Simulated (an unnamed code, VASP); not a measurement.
# One calculation of Sb2Pt, two programs

```
CELL_PARAMETERS angstrom
6.50524 0.00000 0.00000
0.00000 6.50524 0.00000
0.00000 0.00000 6.50524
ATOMIC_POSITIONS crystal
Sb 0.37530 0.37530 0.37530
Sb 0.12470 0.62470 0.87530
Sb 0.87530 0.12470 0.62470
Sb 0.62470 0.87530 0.12470
Sb 0.62470 0.62470 0.62470
Sb 0.87530 0.37530 0.12470
Sb 0.12470 0.87530 0.37530
Sb 0.37530 0.12470 0.87530
Pt 0.00000 0.00000 0.00000
Pt 0.50000 0.00000 0.50000
Pt 0.50000 0.50000 0.00000
Pt 0.00000 0.50000 0.50000
```

Alike in both runs: functional r2SCAN; k mesh 5 × 5 × 5; occupations fermi-dirac, width 0.1 eV; no spin polarisation.

The unnamed code relaxed the structure, and its values are those at the end. VASP's run is a single point on that final structure, the one shown.

|  | VASP | unnamed code |
| --- | --- | --- |
| version | VASP 6.6.1 | unnamed code |
| potentials or method | VASP PAW PBE potentials, release 64 (Sb, Pt) | PAW plane waves |
| plane-wave cutoff (eV) | 520 | 500 |
| valence electrons in the cell | 80 | 192 |

|  | VASP | unnamed code | unnamed code less VASP |
| --- | --- | --- | --- |
| pressure (GPa) | -0.2 | 0.0 | +0.14 |
| rms of the force components (eV/Å) | 0.010 | 0.003 | -0.0068 |

VASP's potentials were made for PBE, not for r2SCAN. The functional is the same, so the differences come from potentials, cutoffs and numerics. VASP's potentials hold 80 valence electrons a cell and the unnamed code's 192, so a difference there can come from the potentials and not from the codes.

Neither program's run includes spin-orbit coupling.

Run times:

- unnamed code: 55 s of wall time on 4 threads of an Arm Neoverse V2, started by `dft run input.yaml --threads 4 --pin off --max-ram 10240MiB --backend cpu --events-out ev --progress --plain --runs-dir out`.

Each time is that of a single run on a shared host, so it is rough. The unnamed code's time covers its whole relaxation, of 5 steps. The unnamed code was a development build.
